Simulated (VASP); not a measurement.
Runs of VASP 6.6.1 on Ta. It takes space group Im-3m (No. 229, cubic). Conventional cell: a = 3.303 Å, b = 3.303 Å, c = 3.303 Å, α = 90.00°, β = 90.00°, γ = 90.00°. Within 3.8 Å of Ta (site symmetry m-3m) lie 14 Ta at 2.86 to 3.30 Å. 

```tsv
k mesh	gap on the mesh (eV)	pressure (GPa)
14 × 14 × 14	none	3.2
6 × 6 × 6	none	5.5
12 × 12 × 12	none	(a)
24 × 24 × 24	none	3.1
```

Alike in all rows: task single point; level PBE; potentials or basis VASP PAW PBE potentials, release 64 (Ta_pv); no spin polarisation; cell as given; cutoff (eV) 500; smearing gaussian 0.1 eV.

Task: Estimate the missing entries.

Result: (a) 2.3.

Caveats: some runs use coarse meshes; spin-orbit coupling is left out, which moves the levels of the heavy elements; the cell stands under pressure (at least some runs).

A k mesh can miss the band edges, and the runs leave out spin-orbit coupling on Ta.

A gap of «none» marks levels without a gap at the run's occupations.

Cost: 4 timed runs behind this (PBE single point) needed 3.9 to 32 s of wall time each, on one MPI rank of Intel Xeon 8481C. Launch command: `mpirun -np 1 vasp_std > vasp.out`. The hosts were shared with other jobs, which can slow a run.
